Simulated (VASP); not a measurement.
# Li3TeCl (Pm-3m) in VASP: elastic constants with LDA

Aim: the elastic constants of Li3TeCl with LDA.

Program: VASP 6.6.1. These are calculated values, not measurements. Logs are shortened: lines on timing, memory, paths and dates and some standing lists are left out, and cuts for length are marked.

## 1. The cell of the first run

Symmetry: Pm-3m, No. 221, cubic system. Conventional cell: a = 5.065 Å, b = 5.065 Å, c = 5.065 Å, α = 90.00°, β = 90.00°, γ = 90.00°. Cl (site symmetry m-3m) has 12 Li at 3.58 Å and 8 Te at 4.39 Å within 4.7 Å. Within 3.3 Å of Te (site symmetry m-3m) lie 6 Li at 2.53 Å. Li (site symmetry 4/mmm) has 2 Te at 2.53 Å within 3.3 Å.

## 2. Elastic constants, LDA

Input file INCAR:

```
SYSTEM = Li3TeCl
PREC = Accurate
ENCUT = 600
EDIFF = 1E-8
ISMEAR = 0
SIGMA = 0.01
LREAL = .FALSE.
LASPH = .TRUE.
NELM = 100
ALGO = Normal
ISIF = 3
LWAVE = .FALSE.
LCHARG = .FALSE.
NBANDS = 19
IBRION = 6
NFREE = 2
POTIM = 0.015
NSW = 1
```

Input file KPOINTS:

```
Automatic mesh
0
G
  6 6 6
  0 0 0
```

Input file POSCAR:

```
Li3TeCl
1.0
    5.0646000000      0.0000000000      0.0000000000
    0.0000000000      5.0646000000      0.0000000000
    0.0000000000      0.0000000000      5.0646000000
Cl Te Li
1 1 3
Direct
    0.0000000000      0.0000000000      0.0000000000
    0.5000000000      0.5000000000      0.5000000000
    0.5000000000      0.5000000000      0.0000000000
    0.5000000000      0.0000000000      0.5000000000
    0.0000000000      0.5000000000      0.5000000000
```

Potentials or basis: VASP PAW LDA potentials, release 64 (Cl, Te, Li_sv).

Started as:

```console
$ cat potpaw_LDA.64/Cl/POTCAR potpaw_LDA.64/Te/POTCAR potpaw_LDA.64/Li_sv/POTCAR > POTCAR
$ mpirun -np 1 vasp_std > vasp.out
```

OUTCAR:

```text
SYSTEM = Li3TeCl
   PREC = Accurate
   ENCUT = 600
   EDIFF = 1E-8
   ISMEAR = 0
   LREAL = .FALSE.
   LASPH = .TRUE.
   NELM = 100
   ISIF = 3
   IBRION = 6
   NFREE = 2
   POTIM = 0.015
   NSW = 1

 ion  position               nearest neighbor table
   1  0.000  0.000  0.000-
   2  0.500  0.500  0.500-   3 2.53   4 2.53   5 2.53   3 2.53   4 2.53   5 2.53
   3  0.500  0.500  0.000-   2 2.53   2 2.53
   4  0.500  0.000  0.500-   2 2.53   2 2.53
   5  0.000  0.500  0.500-   2 2.53   2 2.53

  LATTYP: Found a simple cubic cell.
 ALAT       =     5.0646000000

  Lattice vectors:

 A1 = (   5.0646000000,   0.0000000000,   0.0000000000)
 A2 = (   0.0000000000,   5.0646000000,   0.0000000000)
 A3 = (   0.0000000000,   0.0000000000,   5.0646000000)

Analysis of symmetry for initial positions (statically):
=====================================================================
 Subroutine PRICEL returns:
 Original cell was already a primitive cell.

 Routine SETGRP: Setting up the symmetry group for a
 simple cubic supercell.

 Subroutine GETGRP returns: Found 48 space group operations
 (whereof 48 operations were pure point group operations)
 out of a pool of 48 trial point group operations.

The static configuration has the point symmetry O_h .

Analysis of symmetry for dynamics (positions and initial velocities):
=====================================================================
 Subroutine PRICEL returns:
 Original cell was already a primitive cell.

 Routine SETGRP: Setting up the symmetry group for a
 simple cubic supercell.

 Subroutine GETGRP returns: Found 48 space group operations
 (whereof 48 operations were pure point group operations)
 out of a pool of 48 trial point group operations.

The dynamic configuration has the point symmetry O_h .

 Subroutine INISYM returns: Found 48 space group operations
 (whereof 48 operations are pure point group operations),
 and found     1 'primitive' translations

----------------------------------------------------------------------------------------

                                     Primitive cell

  volume of cell :     129.9079

  direct lattice vectors                    reciprocal lattice vectors
     5.064600000  0.000000000  0.000000000     0.197448959  0.000000000  0.000000000
     0.000000000  5.064600000  0.000000000     0.000000000  0.197448959  0.000000000
     0.000000000  0.000000000  5.064600000     0.000000000  0.000000000  0.197448959

  length of vectors
     5.064600000  5.064600000  5.064600000     0.197448959  0.197448959  0.197448959

  position of ions in fractional coordinates (direct lattice)
     0.000000000  0.000000000  0.000000000
     0.500000000  0.500000000  0.500000000
     0.500000000  0.500000000  0.000000000
     0.500000000  0.000000000  0.500000000
     0.000000000  0.500000000  0.500000000

  ion indices of the primitive-cell ions
   primitive index   ion index
                 1           1
                 2           2
                 3           3
                 4           4
                 5           5

----------------------------------------------------------------------------------------

 KPOINTS: Automatic mesh

Automatic generation of k-mesh.
 Grid dimensions read from file:
 generate k-points for:    6    6    6

 Generating k-lattice:

[... 112 lines left out ...]
  -------------------------------------------------------------------------------------
  Total       -0.1392243     -0.1392243     -0.1392243      0.0000000     -0.0000000      0.0000000
  in kB       -1.7170788     -1.7170788     -1.7170788      0.0000000     -0.0000000      0.0000000
  external PRESSURE =      -1.7170788 kB  Pullay stress =       0.0000000 kB
[... 98 lines left out ...]
  FREE ENERGIE OF THE ION-ELECTRON SYSTEM (eV)
  ---------------------------------------------------
  free  energy   TOTEN  =       -17.1348052148 eV

  energy  without entropy=      -17.1348052148  energy(sigma->0) =      -17.13480521

 E-fermi :   0.0607     XC(G=0):  -7.5854

 val. band max:       -0.0895391556   @ k =   0.5000   0.5000   0.0000
 cond. band min:       3.1831033940   @ k =   0.5000   0.0000   0.5000
 fundamental gap:      3.2726425495
 Fermi energy:         0.0607042016

 k-point     1 :       0.0000    0.0000    0.0000
  band No.  band energies     occupation
      1     -44.1715      2.00000
      2     -44.1688      2.00000
      3     -44.1108      2.00000
      4     -12.4701      2.00000
      5      -9.2583      2.00000
      6      -1.5998      2.00000
[... 505 lines left out ...]
      6      -1.5981      2.00000
[... 11 lines left out ...]
     18       7.5933      0.00000
     19       7.6662      0.00000

 [... further k-points ...]

[... ionic steps 4 to 18 ...]

--------------------------------------- Ionic step       19  -------------------------------------------

 number of electron      22.0000029 magnetization

------------------------ aborting loop because EDIFF is reached ----------------------------------------
[... 73 lines left out ...]
--------------------------------------- Ionic step       21  -------------------------------------------

 number of electron      22.0000029 magnetization

 Free energy of the ion-electron system (eV)
  ---------------------------------------------------
  ext. energy  EPLUGINS =         0.00000000
  ---------------------------------------------------
  free energy    TOTEN  =       -17.13678921 eV

  energy without entropy =      -17.13678921  energy(sigma->0) =      -17.13678921

 E-fermi :  -0.1039     XC(G=0):  -7.5317

 val. band max:       -0.1841921187   @ k =   0.0000   0.5000   0.5000
 cond. band min:       3.1319964246   @ k =   0.5000   0.5000   0.0000
 fundamental gap:      3.3161885433
 Fermi energy:        -0.1038764765

 k-point     1 :       0.0000    0.0000    0.0000
  band No.  band energies     occupation
      1     -44.2611      2.00000
      2     -44.2571      2.00000
      3     -44.2571      2.00000
      4     -12.5217      2.00000
      5      -9.3247      2.00000
      6      -1.6362      2.00000
[... 505 lines left out ...]
      6      -1.7365      2.00000
[... 11 lines left out ...]
     18       7.4819      0.00000
     19       7.9714      0.00000

 [... further k-points ...]
[... 5 lines left out ...]
  --------------------------------------------------------------------------------------
  -------------------------------------------------------------------------------------
  Total       -0.1391006     -0.1391006     -0.1335081      0.0000000      0.0000000      0.0000000
  in kB       -1.7155535     -1.7155535     -1.6465795      0.0000000      0.0000000      0.0000000
  external PRESSURE =      -1.6925622 kB  Pullay stress =       0.0000000 kB
[... 20 lines left out ...]
  FREE ENERGIE OF THE ION-ELECTRON SYSTEM (eV)
  ---------------------------------------------------
  free  energy   TOTEN  =       -17.1367892128 eV

  energy  without entropy=      -17.1367892128  energy(sigma->0) =      -17.13678921

 INTERNAL STRAIN TENSORS FROM STRAINED CELLS
 ============================================

 INTERNAL STRAIN TENSOR FOR ION    1 for displacements in x,y,z  (eV/Angst):
          X           Y           Z          XY          YZ          ZX
  --------------------------------------------------------------------------------
  x     0.00000     0.00000     0.00000     0.00000     0.00000     0.00000
  y     0.00000     0.00000     0.00000     0.00000     0.00000     0.00000
  z     0.00000     0.00000     0.00000     0.00000     0.00000     0.00000

 INTERNAL STRAIN TENSORS FROM DISPLACED ATOMS
 ============================================

 INTERNAL STRAIN TENSOR FOR ION    1 for displacements in x,y,z  (eV/Angst):
          X           Y           Z          XY          YZ          ZX
  --------------------------------------------------------------------------------
  x     0.00000     0.00000     0.00000     0.00000     0.00000     0.00000
  y     0.00000     0.00000     0.00000     0.00000     0.00000     0.00000
  z     0.00000     0.00000     0.00000     0.00000     0.00000     0.00000

 INTERNAL STRAIN TENSOR FOR ION    5 for displacements in x,y,z  (eV/Angst):
          X           Y           Z          XY          YZ          ZX
  --------------------------------------------------------------------------------
  x     0.00000     0.00000     0.00000     0.00000     0.00000     0.00000
  y     0.00000     0.00000     0.00000     0.00000     0.00000     0.00000
  z     0.00000     0.00000     0.00000     0.00000     0.00000     0.00000

 Eigenvectors and eigenvalues of the dynamical matrix
 ----------------------------------------------------

   1 f  =   16.032559 THz   100.735538 2PiTHz  534.788597 cm-1    66.305306 meV
             X         Y         Z           dx          dy          dz
      0.000000  0.000000  0.000000    -0.000000   -0.000000    0.008770
      2.532300  2.532300  2.532300    -0.000000   -0.000000    0.212829
      2.532300  2.532300  0.000000    -0.000000   -0.000000   -0.976453
      2.532300  0.000000  2.532300    -0.000000    0.000000    0.024149
      0.000000  2.532300  2.532300     0.000000   -0.000000    0.024149
[... 105 lines left out ...]
  15 f/i=    5.421142 THz    34.062041 2PiTHz  180.829842 cm-1    22.420033 meV
             X         Y         Z           dx          dy          dz
      0.000000  0.000000  0.000000    -0.441850   -0.058597   -0.001483
      2.532300  2.532300  2.532300    -0.064032   -0.008492   -0.000215
      2.532300  2.532300  0.000000     0.625781    0.082989    0.000044
      2.532300  0.000000  2.532300     0.625781    0.001728    0.002101
      0.000000  2.532300  2.532300     0.013028    0.082989    0.002101

--------------------------------------------------------------------------------------------------------

 ELASTIC MODULI CONTR FROM IONIC RELAXATION (kBar)
 Direction    XX          YY          ZZ          XY          YZ          ZX
 --------------------------------------------------------------------------------
 XX           0.0000      0.0000      0.0000      0.0000      0.0000      0.0000
 YY           0.0000      0.0000      0.0000      0.0000      0.0000      0.0000
 ZZ           0.0000      0.0000      0.0000      0.0000      0.0000      0.0000
 XY           0.0000      0.0000      0.0000      0.0000      0.0000      0.0000
 YZ           0.0000      0.0000      0.0000      0.0000      0.0000      0.0000
 ZX           0.0000      0.0000      0.0000      0.0000      0.0000      0.0000
 --------------------------------------------------------------------------------

 TOTAL ELASTIC MODULI (kBar)
 Direction    XX          YY          ZZ          XY          YZ          ZX
 --------------------------------------------------------------------------------
 XX         510.2470     45.1581     45.1581      0.0000     -0.0000      0.0000
 YY          45.1581    510.2470     45.1581      0.0000     -0.0000      0.0000
 ZZ          45.1581     45.1581    510.2470     -0.0000     -0.0000      0.0000
 XY           0.0000      0.0000     -0.0000     28.0135      0.0000      0.0000
 YZ          -0.0000     -0.0000     -0.0000      0.0000     28.0135      0.0000
 ZX           0.0000      0.0000      0.0000      0.0000      0.0000     28.0135
 --------------------------------------------------------------------------------
```

It took 39 min on 1 thread of AMD EPYC 7R43 (Zen 3), shared host; peak memory 0.42 GiB.

Results:

* Elastic constants C11, C12, C44: 51, 4, 3 GPa
* Voigt bulk modulus: 20 GPa
* Highest phonon frequency at Γ, LO-TO splitting left out: 535 cm⁻¹
* Most unstable mode: 181i cm⁻¹

Phonon frequencies in cm⁻¹ (negative: imaginary):
```csv
q point,frequencies
"(0.000, 0.000, 0.000)",-181 -181 -181 -168 -168 -168 0 0 0 73 73 73 535 535 535
```

Elastic tensor in Voigt notation (GPa, in the Cartesian axes of the cell as first typed):
```
51  4  4  0  0  0
 4 51  4  0  0  0
 4  4 51  0  0  0
 0  0  0  3  0  0
 0  0  0  0  3  0
 0  0  0  0  0  3
```

Clamped-ion elastic tensor (GPa):
```
51  4  4  0  0  0
 4 51  4  0  0  0
 4  4 51  0  0  0
 0  0  0  3  0  0
 0  0  0  0  3  0
 0  0  0  0  0  3
```

On the elastic constants: the cell is under a tension of 0.17 GPa (a pressure of −0.17 GPa), the mean of the first three numbers on the first "in kB" line of OUTCAR. By the convention of its IBRION = 6 tables, VASP leaves the pressure out of the nine constants of the upper-left block (C11, C12, …, C33). The slopes of stress against strain, which give the moduli and decide stability, include it. So 0.17 GPa was taken from those nine, and the others, such as C44, are unchanged. The table in the OUTCAR excerpt is as VASP printed it.

Caveat: the cutoff is under 1.25 times the usual one of these potentials, so pressure, stress and relaxed cells hold a basis-set (Pulay) error; some modes are imaginary; spin-orbit coupling is left out, which moves the levels of the heavy elements.
